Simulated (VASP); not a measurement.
Input of a VASP 6.6.1 run:

The input INCAR:

```
SYSTEM = Mo
PREC = Accurate
ENCUT = 400
EDIFF = 1E-6
ISMEAR = -1
SIGMA = 0.01
LREAL = .FALSE.
LASPH = .TRUE.
NELM = 200
ALGO = Normal
ISIF = 2
LWAVE = .FALSE.
LCHARG = .FALSE.
ISPIN = 2
MAGMOM = 6
LORBIT = 11
LMAXMIX = 4
GGA = PS
NBANDS = 17
ISYM = 0
GGA_COMPAT = .FALSE.
```

KPOINTS

```
regular mesh
0
G
  1 1 1
  0 0 0
```

File POSCAR:

```
Mo
1.0
   14.0000000000      0.0000000000      0.0000000000
    0.0000000000     14.4000000000      0.0000000000
    0.0000000000      0.0000000000     14.8000000000
Mo
1
Direct
    0.5000000000      0.5000000000      0.5000000000
```

Potentials or basis: VASP PAW PBE potentials, release 64 (Mo_sv).

The run is started by

```bash
$ cat potpaw_PBE.64/Mo_sv/POTCAR > POTCAR
$ mpirun -np 1 vasp_gam > vasp.out
```

Estimate the net moment.

6.00 μB per cell.

Estimate the pressure.

0.0 GPa.

Estimate the site moments.

Mo +4.30 μB.

Caveat: the PAW data sets were made with another functional, which shifts forces and pressure a little.

Timing: the PBEsol single point behind this took 9.1 min on one MPI rank of Intel Xeon 8481C. The host was shared with other jobs, which can slow a run.
